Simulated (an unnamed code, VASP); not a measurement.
GeSb4Te7: VASP beside the unnamed code

```xyz
12
Lattice="4.4248 0.0000 0.0000 -2.2124 3.8320 0.0000 0.0000 0.0000 24.3023" Properties=species:S:1:pos:R:3 pbc="T T T"
Ge    0.0000    0.0000   12.1512
Sb    2.2124    1.2773   22.3793
Sb    0.0000    2.5547    8.5673
Sb    0.0000    2.5547    1.9230
Sb    2.2124    1.2773   15.7350
Te    0.0000    2.5547   20.7391
Te    2.2124    1.2773    3.5632
Te    0.0000    0.0000   17.3690
Te    2.2124    1.2773   10.5165
Te    0.0000    2.5547   13.7858
Te    0.0000    0.0000    0.0000
Te    0.0000    0.0000    6.9333
```

Change from the starting cell: equal strain along all axes, cell held, atoms relaxed: +4.0 %.

Alike in both runs: functional PBEsol; k mesh 12 × 12 × 2; occupations gaussian, width 0.1 eV; no spin polarisation.

The unnamed code relaxed the structure, and its values are those at the end. VASP's run is a single point on that final structure, the one shown.

```csv
,VASP,unnamed code
version,VASP 6.6.1,unnamed code
potentials or method,"VASP PAW PBE potentials, release 64 (Ge_d, Sb, Te)","scalar-relativistic, plane waves, PAW"
plane-wave cutoff (eV),520,420
valence electrons in the cell,76,186
```

VASP gave:

```
gap on the k mesh at the Fermi level (eV) : 0.27
least direct gap on the mesh (eV)         : 0.32
pressure (GPa)                            : -2.7
rms of the force components (eV/Å)        : 0.011
```

Question: What did the unnamed code give for the same quantities?

Answer: gap on the k mesh at the Fermi level (eV): 0.28; least direct gap on the mesh (eV): 0.33; pressure (GPa): -2.8; rms of the force components (eV/Å): 0.001.

VASP's potentials were made for PBE, not for PBEsol. With one functional, cell and mesh, what is left measures potentials, basis and numerics. VASP's potentials hold 76 valence electrons a cell and the unnamed code's 186, so a difference there can come from the potentials and not from the codes. The unnamed code's warnings: stress scf threshold loose.

Spin-orbit coupling is off throughout.

Cost of the runs:

- unnamed code: 166 s of wall time on 2 threads of an Intel Xeon Platinum 8488C (Sapphire Rapids), started by `dft run input.yaml --threads 2 --pin off --max-ram 5120MiB --backend cpu --events-out ev --progress --plain --runs-dir out`.

Each run was timed once on a shared host, so it is rough. The unnamed code's time covers its whole relaxation, of 5 steps. The unnamed code was a development build.
